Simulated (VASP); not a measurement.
# Mo (Im-3m) in VASP: single point with PBE+D3(BJ)

Aim: the single point of Mo with PBE+D3(BJ).

Program: VASP 6.6.1. These are calculated values, not measurements. Logs are shortened: lines on timing, memory, paths and dates and some standing lists are left out, and cuts for length are marked.

### Step 1. The cell of the first run

The structure is cubic, space group Im-3m (No. 229). The conventional cell has a = 3.147 Å, b = 3.147 Å, c = 3.147 Å, α = 90.00°, β = 90.00°, γ = 90.00°. Mo (site symmetry m-3m) has 14 Mo at 2.73 to 3.15 Å within 3.6 Å.

### Step 2. Single point, PBE+D3(BJ)

File INCAR:

```
ALGO = Normal
EDIFF = 1E-6
ENCUT = 500
GGA = PE
GGA_COMPAT = F
ISIF = 2
ISMEAR = 1
IVDW = 12
LASPH = T
LCHARG = F
LREAL = F
LWAVE = F
NBANDS = 13
NELM = 120
PREC = Accurate
SIGMA = 0.02
```

File KPOINTS:

```
Automatic mesh
0
Gamma
  12 12 12
  0.5 0.5 0.5
```

File POSCAR:

```
Mo
1.0
   -1.5734150000      1.5734150000      1.5734150000
    1.5734150000     -1.5734150000      1.5734150000
    1.5734150000      1.5734150000     -1.5734150000
Mo
1
Direct
    0.0000000000      0.0000000000      0.0000000000
```

Potentials or basis: VASP PAW PBE potentials, release 64 (Mo_sv).

The run is started by

```
> cat potpaw_PBE.64/Mo_sv/POTCAR > POTCAR
> mpirun -np 1 vasp_std > vasp.out
```

OUTCAR:

```text
EDIFF = 1E-6
   ENCUT = 500
   GGA = PE
   ISIF = 2
   ISMEAR = 1
   IVDW = 12
   LASPH = T
   LREAL = F
   NELM = 120
   PREC = Accurate
 IVDW          = 12

 ion  position               nearest neighbor table
   1  0.000  0.000  0.000-

  LATTYP: Found a body centered cubic cell.
 ALAT       =     3.1468300000

  Lattice vectors:

 A1 = (  -1.5734150000,   1.5734150000,   1.5734150000)
 A2 = (   1.5734150000,  -1.5734150000,   1.5734150000)
 A3 = (   1.5734150000,   1.5734150000,  -1.5734150000)

Analysis of symmetry for initial positions (statically):
=====================================================================
 Subroutine PRICEL returns:
 Original cell was already a primitive cell.

 Routine SETGRP: Setting up the symmetry group for a
 body centered cubic supercell.

 Subroutine GETGRP returns: Found 48 space group operations
 (whereof 48 operations were pure point group operations)
 out of a pool of 48 trial point group operations.

The static configuration has the point symmetry O_h .

Analysis of symmetry for dynamics (positions and initial velocities):
=====================================================================
 Subroutine PRICEL returns:
 Original cell was already a primitive cell.

 Routine SETGRP: Setting up the symmetry group for a
 body centered cubic supercell.

 Subroutine GETGRP returns: Found 48 space group operations
 (whereof 48 operations were pure point group operations)
 out of a pool of 48 trial point group operations.

The dynamic configuration has the point symmetry O_h .

 Subroutine INISYM returns: Found 48 space group operations
 (whereof 48 operations are pure point group operations),
 and found     1 'primitive' translations

----------------------------------------------------------------------------------------

                                     Primitive cell

  volume of cell :      15.5808

  direct lattice vectors                    reciprocal lattice vectors
    -1.573415000  1.573415000  1.573415000     0.000000000  0.317780115  0.317780115
     1.573415000 -1.573415000  1.573415000     0.317780115  0.000000000  0.317780115
     1.573415000  1.573415000 -1.573415000     0.317780115  0.317780115  0.000000000

  length of vectors
     2.725234721  2.725234721  2.725234721     0.449408949  0.449408949  0.449408949

  position of ions in fractional coordinates (direct lattice)
     0.000000000  0.000000000  0.000000000

  ion indices of the primitive-cell ions
   primitive index   ion index
                 1           1

----------------------------------------------------------------------------------------

[... 81 lines left out ...]
   NUPDOWN=      -1.0000    fix difference up-down
   EMIN   =  10.00;   EMAX   =-10.00  energy-range for DOS
   EFERMI =   0.00;   METHOD = LEGACY
   ISMEAR =     1;   SIGMA  =   0.02  broadening in eV -4-tet -1-fermi 0-gaus
   EFERMI_NEDOS =   21; number of points for ismear=-14 and -15
   IALGO  =     38    algorithm
   IMIX   =      4    mixing-type and parameters
     AMIX     =   0.40;   BMIX     =  1.00
     AMIX_MAG =   1.60;   BMIX_MAG =  1.00
  volume/ion in A,a.u.               =      15.58       105.14
  Fermi-wavevector in a.u.,A,eV,Ry     =   1.579747  2.985289 33.954710  2.495601
  Thomas-Fermi vector in A             =   2.680079
   LORBIT       =      0    0 simple, 1 ext, 2 COOP (PROOUT), +10 PAW based schemes
   GGA     = PE    functional components
   LHFCALC =     F    Hartree Fock is set to
   AEXX    =    0.0000 exact exchange contribution
   IVDW    =    12    specifies the selected vdW correction
   LEPSILON=     F    determine dielectric tensor
   LRPA    =     F    only Hartree local field effects (RPA)
 non-spin polarized calculation
 Methfessel and Paxton  Order N= 1 SIGMA  =   0.02
  energy-cutoff  :      500.00
  volume of cell :       15.58
 maximum number of plane-waves:       410
   NGX =  9   NGY =  9   NGZ =  9

 number of electron      14.0000001 magnetization

 Free energy of the ion-electron system (eV)
  ---------------------------------------------------
  ext. energy  EPLUGINS =         0.00000000
  ---------------------------------------------------
  free energy    TOTEN  =       -10.91796734 eV

  energy without entropy =      -10.91794598  energy(sigma->0) =      -10.91796022

 E-fermi :  12.7489     XC(G=0): -13.4111

 val. band max:       12.7432511669   @ k =  -0.4583   0.4583   0.2917
 cond. band min:      12.7949701546   @ k =  -0.2083   0.2083   0.1250
 fundamental gap:      0.0517189877
 Fermi energy:        12.7488551193

 k-point     1 :       0.0417    0.0417    0.0417
  band No.  band energies     occupation
      1     -48.6220      2.00000
      2     -22.0682      2.00000
      3     -21.9232      2.00000
      4     -21.9232      2.00000
      5       5.8507      2.00000
      6      11.0692      2.00000
      7      11.0692      2.00000
      8      11.7849      2.00000
      9      14.1544      0.00000
     10      14.1544      0.00000
     11      27.7929      0.00000
     12      28.2654      0.00000
     13      28.2654      0.00000
[... 354 lines left out ...]
  band No.  band energies     occupation
      1     -48.3812      2.00000
      2     -23.2902      2.00000
      3     -22.3581      2.00000
      4     -21.9352      2.00000
      5       7.3906      2.00000
      6       9.3276      2.00000
      7      13.3735      0.00000
      8      14.2447      0.00000
      9      15.5913      0.00000
     10      17.2108      0.00000
     11      24.4938      0.00000
     12      25.0033      0.00000
     13      30.1832      0.00000

 [... further k-points ...]

------------------------ aborting loop because EDIFF is reached ----------------------------------------

 Edisp (eV)   -0.71626

 E8    (eV) :    -0.3375

  FORCE on cell =-STRESS in cart. coord.  units (eV):
  Direction    XX          YY          ZZ          XY          YZ          ZX
  --------------------------------------------------------------------------------------
  -------------------------------------------------------------------------------------
  Total      -0.29407    -0.29407    -0.29407    -0.00000     0.00000     0.00000
  in kB     -30.23977   -30.23977   -30.23977    -0.00000     0.00000     0.00000
  external pressure =      -30.24 kB  Pullay stress =        0.00 kB

 VOLUME and BASIS-vectors are now :
 -----------------------------------------------------------------------------
  energy-cutoff  :      500.00
  volume of cell :       15.58
      direct lattice vectors                 reciprocal lattice vectors
    -1.573415000  1.573415000  1.573415000     0.000000000  0.317780115  0.317780115
     1.573415000 -1.573415000  1.573415000     0.317780115  0.000000000  0.317780115
     1.573415000  1.573415000 -1.573415000     0.317780115  0.317780115  0.000000000

 POSITION                                       TOTAL-FORCE (eV/Angst)
 -----------------------------------------------------------------------------------
      0.00000      0.00000      0.00000        -0.000000      0.000000     -0.000000
 -----------------------------------------------------------------------------------
    total drift:                                0.000000     -0.000000      0.000000

  FREE ENERGIE OF THE ION-ELECTRON SYSTEM (eV)
  ---------------------------------------------------
  free  energy   TOTEN  =       -11.6342304275 eV

  energy  without entropy=      -11.6342090613  energy(sigma->0) =      -11.63422331
```

OSZICAR:

```text
N       E                     dE             d eps       ncg     rms          rms(c)
DAV:   1     0.894281772721E+02    0.89428E+02   -0.78999E+03  1797   0.107E+03
DAV:   2    -0.104051658490E+02   -0.99833E+02   -0.95704E+02  2043   0.304E+02
DAV:   3    -0.115772546641E+02   -0.11721E+01   -0.11676E+01  1933   0.324E+01
DAV:   4    -0.115798535560E+02   -0.25989E-02   -0.25988E-02  1998   0.187E+00
DAV:   5    -0.115798691188E+02   -0.15563E-04   -0.15563E-04  1983   0.131E-01    0.148E+01
DAV:   6    -0.110004644561E+02    0.57940E+00   -0.71440E-01  1803   0.104E+01    0.405E+00
DAV:   7    -0.109219930547E+02    0.78471E-01   -0.13795E-01  1958   0.436E+00    0.921E-01
DAV:   8    -0.109178962353E+02    0.40968E-02   -0.39947E-03  1828   0.790E-01    0.248E-01
DAV:   9    -0.109179554247E+02   -0.59189E-04   -0.11369E-04  2044   0.130E-01    0.103E-01
DAV:  10    -0.109179670268E+02   -0.11602E-04   -0.10697E-05  1813   0.360E-02    0.919E-03
DAV:  11    -0.109179673442E+02   -0.31745E-06   -0.53740E-08  1084   0.264E-03
   1 F= -.11634230E+02 E0= -.11634223E+02  d E =-.213662E-04
```

Run time: 8 s. Hardware: 1 thread of Intel Xeon 8481C, shared host; peak memory 0.14 GiB.

What came out:

* Free energy: -11.6342 eV
* Pressure: -3.0 GPa
* Band gap on the k mesh: zero (bands 7 and 8 overlap by 4.86 eV)
* Dispersion energy per atom: -0.716 eV

Levels at points of the mesh, in eV from the Fermi level:
```tsv
k point	band 3	band 4	band 5	band 6	band 7	band 8	band 9	band 10	band 11	band 12
(0.04, 0.04, 0.04)	-34.67	-34.67	-6.90	-1.68	-1.68	-0.96	1.41	1.41	15.04	15.52
```

Caveat: three body term missing; the cell stands under tension.

The gap in the log of VASP goes by the Fermi energy; the results here count the filled bands.